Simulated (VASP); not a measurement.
Input of a VASP 6.6.1 run:

Contents of POSCAR:

```
Co
1.0
   -2.0914537808      2.0913890192      1.1963846189
    2.0913890192     -2.0914537808      1.1963846189
    2.0917391826      2.0917391826     -1.1965032299
Co
2
Direct
    0.9999945772      0.0000054228      1.0000000000
    0.7500054228      0.2499945772      0.5000000000
```

File INCAR.step1:

```
SYSTEM = Co
PREC = Accurate
ENCUT = 520
ISMEAR = -1
SIGMA = 0.1
LREAL = .False.
LASPH = .True.
NELM = 100
NBANDS = 16
GGA = PE
ALGO = Normal
EDIFF = 1E-4
LWAVE = .True.
LCHARG = .False.
```

Contents of INCAR.step2:

```
SYSTEM = Co
PREC = Accurate
ENCUT = 520
EDIFF = 1E-6
ISMEAR = -1
SIGMA = 0.1
LREAL = .False.
LASPH = .True.
NELM = 100
ALGO = Normal
ISIF = 2
LWAVE = .False.
LCHARG = .False.
METAGGA = R2SCAN
LMIXTAU = .True.
NBANDS = 16
ISTART = 1
```

Contents of KPOINTS:

```
Automatic mesh
0
Gamma
  17 17 12
  0 0 0
```

Potentials or basis: VASP PAW PBE potentials, release 64 (Co).

Run with:

```console
$ cat potpaw_PBE.64/Co/POTCAR > POTCAR
$ cp INCAR.step1 INCAR
$ mpirun -np 1 vasp_std > vasp.out
$ cp INCAR.step2 INCAR
$ mpirun -np 1 vasp_std > vasp.out
```

(1) Predict the band gap on the k mesh.

(2) What does it give for the pressure?

## Answers

(1) zero (bands 9 and 10 overlap by 1.49 eV).

(2) 10.9 GPa.

Caveat: the cell stands under pressure; the PAW data sets were made with another functional, which shifts forces and pressure a little; the run has no spin polarisation.

The r2SCAN single point behind this (2 atoms in its input) needed 7 min (wall time) on one MPI rank of Intel Xeon Platinum 8488C (Sapphire Rapids). The host was shared with other jobs.
